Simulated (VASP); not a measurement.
# Mg2SeS (P4/nmm) in VASP: single point with PBE

Aim: the single point of Mg2SeS with PBE.

Everything below comes from runs of VASP 6.6.1. Logs are shortened: lines on timing, memory, paths and dates and some standing lists are left out, and cuts for length are marked.

**1. The cell of the first run**

Symmetry: P4/nmm, No. 129, tetragonal system. The conventional cell has a = 3.698 Å, b = 3.698 Å, c = 10.782 Å, α = 90.00°, β = 90.00°, γ = 90.00°. Mg (site symmetry 4mm) has 5 S at 2.58 to 2.61 Å and 1 Se at 2.74 Å within 3.4 Å. Within 3.5 Å of Mg (site symmetry 4mm) lie 5 Se at 2.62 to 2.84 Å and 1 S at 2.62 Å. S (site symmetry 4mm) has 6 Mg at 2.58 to 2.62 Å within 3.4 Å. Within 3.5 Å of Se (site symmetry 4mm) lie 6 Mg at 2.62 to 2.84 Å.

**2. Single point, PBE**

INCAR reads:

```
SYSTEM = Mg2SeS
PREC     = Accurate       ! precision mode
ENCUT    = 520            ! plane-wave cutoff, eV
EDIFF    = 1E-6           ! SCF threshold, eV
ISMEAR   = 0              ! smearing method
SIGMA    = 0.03           ! smearing width, eV
LREAL    = .False.        ! projectors in reciprocal space
LASPH    = .True.         ! aspherical terms in the spheres
NELM     = 120            ! most SCF steps
ALGO     = Normal         ! electronic algorithm
ISIF     = 2              ! what is computed and relaxed
LWAVE    = .False.        ! write WAVECAR
LCHARG   = .True.         ! write CHGCAR
GGA      = PE             ! functional
LELF     = .True.         ! ELF
LVHAR    = .True.       
NBANDS   = 26             ! bands
GGA_COMPAT= .False.
```

KPOINTS reads:

```
regular mesh
0
Gamma
  8 8 4
  0 0 0
```

POSCAR reads:

```
Mg2SeS
1.0
    3.6978439483      0.0000000000      0.0000000000
    0.0000000000      3.6978439483      0.0000000000
    0.0000000000      0.0000000000     10.7815134982
Mg S Se
4 2 2
Direct
    0.0000000000      0.0000000000      0.0029377951
    0.5000000000      0.5000000000      0.2395857177
    0.0000000000      0.0000000000      0.4855238817
    0.5000000000      0.5000000000      0.7569996312
    0.5000000000      0.5000000000      0.0003426910
    0.0000000000      0.0000000000      0.2421808219
    0.5000000000      0.5000000000      0.4935518405
    0.0000000000      0.0000000000      0.7489716723
```

Potentials or basis: VASP PAW PBE potentials, release 64 (Mg, S, Se).

Started as:

```console
$ cat potpaw_PBE.64/Mg/POTCAR potpaw_PBE.64/S/POTCAR potpaw_PBE.64/Se/POTCAR > POTCAR
$ mpirun -np 1 vasp_std > vasp.out
```

OUTCAR:

```text
SYSTEM = Mg2SeS
   PREC = Accurate
   ENCUT = 520
   EDIFF = 1E-6
   ISMEAR = 0
   LREAL = .False.
   LASPH = .True.
   NELM = 120
   ISIF = 2
   GGA = PE

 ion  position               nearest neighbor table
   1  0.000  0.000  0.003-   6 2.58   5 2.61   5 2.61   5 2.61   5 2.61   8 2.74   2 3.65   2 3.65
                             2 3.65   2 3.65
   2  0.500  0.500  0.240-   5 2.58   6 2.61   6 2.61   6 2.61   6 2.61   7 2.74   1 3.65   1 3.65
                             1 3.65   1 3.65
   3  0.000  0.000  0.486-   7 2.62   7 2.62   7 2.62   7 2.62   6 2.62   8 2.84
   4  0.500  0.500  0.757-   8 2.62   8 2.62   8 2.62   8 2.62   5 2.62   7 2.84
   5  0.500  0.500  0.000-   2 2.58   1 2.61   1 2.61   1 2.61   1 2.61   4 2.62
   6  0.000  0.000  0.242-   1 2.58   2 2.61   2 2.61   2 2.61   2 2.61   3 2.62
   7  0.500  0.500  0.494-   3 2.62   3 2.62   3 2.62   3 2.62   2 2.74   4 2.84
   8  0.000  0.000  0.749-   4 2.62   4 2.62   4 2.62   4 2.62   1 2.74   3 2.84

  LATTYP: Found a simple tetragonal cell.
 ALAT       =     3.6978439483
 C/A-ratio  =     2.9156215484

  Lattice vectors:

 A1 = (   3.6978439483,   0.0000000000,   0.0000000000)
 A2 = (   0.0000000000,   3.6978439483,   0.0000000000)
 A3 = (   0.0000000000,   0.0000000000,  10.7815134982)

Analysis of symmetry for initial positions (statically):
=====================================================================
 Subroutine PRICEL returns:
 Original cell was already a primitive cell.

 Routine SETGRP: Setting up the symmetry group for a
 simple tetragonal supercell.

 Subroutine GETGRP returns: Found 16 space group operations
 (whereof  8 operations were pure point group operations)
 out of a pool of 16 trial point group operations.

The static configuration has the point symmetry C_4v.
 The point group associated with its full space group is D_4h.

Analysis of symmetry for dynamics (positions and initial velocities):
=====================================================================
 Subroutine PRICEL returns:
 Original cell was already a primitive cell.

 Routine SETGRP: Setting up the symmetry group for a
 simple tetragonal supercell.

 Subroutine GETGRP returns: Found 16 space group operations
 (whereof  8 operations were pure point group operations)
 out of a pool of 16 trial point group operations.

The dynamic configuration has the point symmetry C_4v.
 The point group associated with its full space group is D_4h.
[... 115 lines left out ...]
   IBRION =     -1    ionic relax: 0-MD 1-quasi-New 2-CG
   NFREE  =      0    steps in history (QN), initial steepest desc. (CG)
   ISIF   =      2    stress and relaxation
   ISYM   =      2    0-nonsym 1-usesym 2-fastsym
   POTIM  = 0.5000    time-step for ionic-motion
   TEBEG  =    0.0;   TEEND  =   0.0 temperature during run
   PSTRESS=    0.0 pullay stress
   NELECT =      32.0000    total number of electrons
   NUPDOWN=      -1.0000    fix difference up-down
   EMIN   =  10.00;   EMAX   =-10.00  energy-range for DOS
   EFERMI =   0.00;   METHOD = LEGACY
   ISMEAR =     0;   SIGMA  =   0.03  broadening in eV -4-tet -1-fermi 0-gaus
   EFERMI_NEDOS =   21; number of points for ismear=-14 and -15
   IALGO  =     38    algorithm
   IMIX   =      4    mixing-type and parameters
     AMIX     =   0.40;   BMIX     =  1.00
     AMIX_MAG =   1.60;   BMIX_MAG =  1.00
  volume/ion in A,a.u.               =      18.43       124.36
  Fermi-wavevector in a.u.,A,eV,Ry     =   0.983858  1.859222 13.170127  0.967977
  Thomas-Fermi vector in A             =   2.115048
   LORBIT       =      0    0 simple, 1 ext, 2 COOP (PROOUT), +10 PAW based schemes
   GGA     = PE    functional components
   LHFCALC =     F    Hartree Fock is set to
   AEXX    =    0.0000 exact exchange contribution
   IVDW    =     0    specifies the selected vdW correction
   LEPSILON=     F    determine dielectric tensor
   LRPA    =     F    only Hartree local field effects (RPA)
 non-spin polarized calculation
 Gauss-broadening in eV      SIGMA  =   0.03
  energy-cutoff  :      520.00
  volume of cell :      147.43
 maximum number of plane-waves:      4000
 NGX is ok and might be reduce to    28
   NGX = 13   NGY = 13   NGZ = 41

 number of electron      32.0000001 magnetization

 Free energy of the ion-electron system (eV)
  ---------------------------------------------------
  ext. energy  EPLUGINS =         0.00000000
  ---------------------------------------------------
  free energy    TOTEN  =       -31.75841207 eV

  energy without entropy =      -31.75841207  energy(sigma->0) =      -31.75841207

 E-fermi :   3.9067     XC(G=0):  -9.6891

 val. band max:        3.7721059843   @ k =   0.0000   0.0000   0.0000
 cond. band min:       5.9619660405   @ k =   0.5000   0.5000   0.0000
 fundamental gap:      2.1898600562
 Fermi energy:         3.9066946097

 k-point     1 :       0.0000    0.0000    0.0000
  band No.  band energies     occupation
      1      -9.2827      2.00000
      2      -8.6058      2.00000
      3      -8.5810      2.00000
      4      -7.6916      2.00000
      5      -0.7131      2.00000
      6       0.9866      2.00000
[... 685 lines left out ...]
     25      10.7675      0.00000
     26      10.7675      0.00000

 [... further k-points ...]

------------------------ aborting loop because EDIFF is reached ----------------------------------------

  FORCE on cell =-STRESS in cart. coord.  units (eV):
  Direction    XX          YY          ZZ          XY          YZ          ZX
  --------------------------------------------------------------------------------------
  -------------------------------------------------------------------------------------
  Total        4.6044777      4.6044777      1.2927969      0.0000000      0.0000000      0.0000000
  in kB       50.0396274     50.0396274     14.0496007      0.0000000      0.0000000      0.0000000
  external PRESSURE =      38.0429518 kB  Pullay stress =       0.0000000 kB

 VOLUME and BASIS-vectors are now :
 -----------------------------------------------------------------------------
  energy-cutoff  :      520.00
  volume of cell :      147.43
      direct lattice vectors                 reciprocal lattice vectors
     3.697843948  0.000000000  0.000000000     0.270427853  0.000000000  0.000000000
     0.000000000  3.697843948  0.000000000     0.000000000  0.270427853  0.000000000
     0.000000000  0.000000000 10.781513498     0.000000000  0.000000000  0.092751356

 POSITION                                       TOTAL-FORCE (eV/Angst)
 -----------------------------------------------------------------------------------
      0.00000      0.00000      0.03167        -0.000000     -0.000000      0.006462
      1.84892      1.84892      2.58310         0.000000      0.000000     -0.006462
      0.00000      0.00000      5.23468        -0.000000      0.000000     -0.002760
      1.84892      1.84892      8.16160        -0.000000     -0.000000      0.002760
      1.84892      1.84892      0.00369        -0.000000     -0.000000      0.004311
      0.00000      0.00000      2.61108        -0.000000      0.000000     -0.004311
      1.84892      1.84892      5.32124        -0.000000     -0.000000     -0.000226
      0.00000      0.00000      8.07505        -0.000000      0.000000      0.000226
 -----------------------------------------------------------------------------------
    total drift:                               -0.000000      0.000000     -0.000002

  FREE ENERGIE OF THE ION-ELECTRON SYSTEM (eV)
  ---------------------------------------------------
  free  energy   TOTEN  =       -31.7584120704 eV

  energy  without entropy=      -31.7584120704  energy(sigma->0) =      -31.75841207
```

OSZICAR:

```text
N       E                     dE             d eps       ncg     rms          rms(c)
DAV:   1     0.137523735520E+03    0.13752E+03   -0.12514E+04  2356   0.102E+03
DAV:   2    -0.205794915162E+02   -0.15810E+03   -0.14777E+03  3228   0.168E+02
DAV:   3    -0.329915929613E+02   -0.12412E+02   -0.12347E+02  3066   0.495E+01
DAV:   4    -0.331445642636E+02   -0.15297E+00   -0.15286E+00  2846   0.660E+00
DAV:   5    -0.331467921833E+02   -0.22279E-02   -0.22274E-02  3036   0.832E-01    0.770E+00
DAV:   6    -0.319207440802E+02    0.12260E+01   -0.20246E+00  2652   0.527E+00    0.549E+00
DAV:   7    -0.317626359618E+02    0.15811E+00   -0.88825E-01  2864   0.355E+00    0.319E+00
DAV:   8    -0.317594145409E+02    0.32214E-02   -0.67616E-02  2832   0.131E+00    0.101E+00
DAV:   9    -0.317582956120E+02    0.11189E-02   -0.61199E-03  2826   0.469E-01    0.160E-01
DAV:  10    -0.317584021515E+02   -0.10654E-03   -0.20004E-03  3026   0.197E-01    0.453E-02
DAV:  11    -0.317584384568E+02   -0.36305E-04   -0.29178E-04  2754   0.750E-02    0.695E-02
DAV:  12    -0.317584452843E+02   -0.68276E-05   -0.16521E-05  2992   0.171E-02    0.725E-02
DAV:  13    -0.317584100573E+02    0.35227E-04   -0.89618E-05  3230   0.510E-02    0.144E-02
DAV:  14    -0.317584124531E+02   -0.23958E-05   -0.24187E-05  2662   0.222E-02    0.158E-02
DAV:  15    -0.317584120704E+02    0.38273E-06   -0.10062E-06  1570   0.424E-03
   1 F= -.31758412E+02 E0= -.31758412E+02  d E =-.120049E-12
```

Run time: 2.8 min. Hardware: 1 thread of Intel Xeon 8481C, shared host; peak memory 0.33 GiB.

Results:

| Property | Result |
| --- | --- |
| Free energy | -31.7584 eV |
| Pressure | 3.8 GPa |
| Largest force | 0.006 eV/Å |
| Band gap on the k mesh | 2.19 eV (least direct gap 2.37 eV) |

Forces on the atoms (eV/Å):
```
Mg   0.000  0.000  0.006
Mg   0.000  0.000 -0.006
Mg   0.000  0.000 -0.003
Mg   0.000  0.000  0.003
S    0.000  0.000  0.004
S    0.000  0.000 -0.004
Se   0.000  0.000  0.000
Se   0.000  0.000  0.000
```

Stress tensor (GPa, compression positive):
```
5.00 0.00 0.00
0.00 5.00 0.00
0.00 0.00 1.40
```

Caveat: the cell stands under pressure.
